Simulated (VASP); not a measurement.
Runs of VASP 6.6.1 on EuSb. The structure is that of space group F-43m (No. 216), or close to it. The cells are those of the table. 

```tsv
cell	gap on the mesh (eV)	pressure (GPa)	moment (μB)
a = 4.831 Å, angles 60.0°, 2 atoms	none	(a)	6.05
a = 4.893 Å, angles 60.0°, 2 atoms	none	4.2	(b)
a = 5.081 Å, angles 60.0°, 2 atoms	none	0.7	6.00
a = 5.138 Å, angles 60.0°, 2 atoms	none	-0.1	6.00
```

Alike in all rows: task single point; level PBE; potentials or basis VASP PAW PBE potentials, release 64 (Eu, Sb); spin collinear, ferromagnetic start; k mesh 6 × 6 × 6; cutoff (eV) 520; smearing gaussian 0.05 eV.

Problem. Fill in the values left out.

Solution. (a) 5.8; (b) 6.01.

Caveats: spin-orbit coupling is left out, which moves the levels of the heavy elements; a cell with one magnetic atom can't hold antiferromagnetic order, which such compounds often take; without U or exact exchange the f levels are misplaced, which can close gaps and shift moments and volumes.

A k mesh can miss the band edges, and the runs leave out spin-orbit coupling on Eu, Sb.

A gap of «none» marks levels without a gap at the run's occupations.

Timing: 4 timed runs behind this (PBE single point; inputs of 2 atoms) took 1.8 to 4.2 min of wall time each, on one MPI rank of Intel Xeon Platinum 8259CL (Skylake/Cascade Lake). Launch command: `mpirun -np 1 vasp_std > vasp.out`. The hosts were shared with other jobs.
